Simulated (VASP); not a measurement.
The system is CO2.

```
C O
1.0
    -1.98209    1.98209    2.99214
     1.98209   -1.98209    2.99214
     1.98209    1.98209   -2.99214
C O
2 4
Direct
  0.00000 0.00000 0.00000
  0.75000 0.25000 0.50000
  0.37500 0.28934 0.41434
  0.71066 0.12500 0.08566
  0.87500 0.96066 0.58566
  0.03934 0.62500 0.91434
```

* Program: VASP 6.6.1
* Task: relaxation of cell and atoms
* Functional: PBEsol
* Potentials or basis: VASP PAW PBE potentials, release 64 (C, O)
* Cutoff: 600 eV
* k mesh: 8 × 8 × 8
* Occupations: fermi-dirac, width 0.02 eV
* Spin: no spin polarisation

At the start: pressure -5.0 GPa; volume 7.84 Å³/atom.

Where does the relaxation end?

Over 10 steps the energy falls by 3.1 meV/atom and the volume is 7.61 Å³/atom (-2.9 %); space group I-42d (No. 122, to 0.1 Å) before and after.

The path:
| step | energy change (eV) | largest force (eV/Å) | pressure (GPa) | volume (Å³) |
| --- | --- | --- | --- | --- |
| 1 | 0.0000 | 0.1061 | -4.96 | 47.02 |
| 2 | 0.0059 | 0.5260 | 5.68 | 45.39 |
| 3 | -0.0123 | 0.1718 | -0.36 | 46.27 |
| 4 | -0.0164 | 0.0865 | -0.21 | 46.01 |
| 5 | -0.0177 | 0.0050 | -0.06 | 45.76 |
| 6 | -0.0177 | 0.0086 | -0.06 | 45.77 |
| 7 | -0.0180 | 0.0089 | 0.02 | 45.73 |
| 8 | -0.0184 | 0.0121 | 0.21 | 45.64 |
| 9 | -0.0182 | 0.0427 | -0.62 | 45.73 |
| 10 | -0.0184 | 0.0008 | 0.00 | 45.66 |

Final structure:
```xyz
6
Lattice="-1.9601 1.9601 2.9710 1.9601 -1.9601 2.9710 1.9601 1.9601 -2.9710" Properties=species:S:1:pos:R:3 pbc="T T T"
C     0.0000    0.0000    0.0000
C     0.0000    1.9601    1.4855
O     0.6585    0.9801    0.7428
O    -0.9801    1.3016    2.2283
O     1.3016    0.9801    3.7138
O     2.9402    0.6585   -0.7428
```

Caveat: the PAW data sets were made with another functional, which shifts forces and pressure a little.

Run time: the PBEsol cell relaxation behind this (6 atoms in its input) took 2.3 min of wall time on one MPI rank of Intel Xeon 6975P-C (Granite Rapids). Launch command: `mpirun -np 1 vasp_std > vasp.out`. The host was shared with other jobs, which can slow a run.
